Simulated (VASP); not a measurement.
Runs of VASP 6.6.1 on HfS2. The structure is that of space group P-3m1 (No. 164), or close to it. The cells are those of the table. 

```csv
cell,gap on the mesh (eV),pressure (GPa),largest force (eV/Å)
"a = 3.506, b = 3.506, c = 6.842 Å, angles 90.0, 90.0, 120.0°, 3 atoms",0.94,(a),0.82
"a = 3.604, b = 3.604, c = 6.842 Å, angles 90.0, 90.0, 120.0°, 3 atoms",(b),1.9,0.20
"a = 3.798, b = 3.798, c = 6.842 Å, angles 90.0, 90.0, 120.0°, 3 atoms",1.53,-6.2,0.73
"a = 3.750, b = 3.750, c = 6.842 Å, angles 90.0, 90.0, 120.0°, 3 atoms",1.46,-4.6,0.53
"a = 3.555, b = 3.555, c = 6.842 Å, angles 90.0, 90.0, 120.0°, 3 atoms",1.07,4.7,0.50
"a = 3.701, b = 3.701, c = 6.842 Å, angles 90.0, 90.0, 120.0°, 3 atoms",1.38,-2.7,0.31
```

Alike in all rows: task single point; level PBE; potentials or basis VASP PAW PBE potentials, release 64 (Hf_pv, S); no spin polarisation; k mesh 9 × 9 × 4; cutoff (eV) 500; smearing gaussian 0.05 eV.

Problem. Fill in the values left out.

Solution. (a) 7.8; (b) 1.18.

Caveats: spin-orbit coupling is left out, which moves the levels of the heavy elements; an odd mesh through Γ misses points on the zone boundary, where band edges can lie; this functional lacks dispersion, which binds the layers, so the pressure and a relaxed spacing across them are unreliable; the cell stands under pressure (at least some runs); the cell stands under tension (at least some runs).

A k mesh can miss the band edges, and the runs leave out spin-orbit coupling on Hf.

Timing: 6 timed runs behind this (PBE single point; inputs of 3 atoms) took 21 to 26 s of wall time each (median 22 s), on one MPI rank of Intel Xeon 6975P-C (Granite Rapids). Launch command: `mpirun -np 1 vasp_std > vasp.out`. The hosts were shared with other jobs.
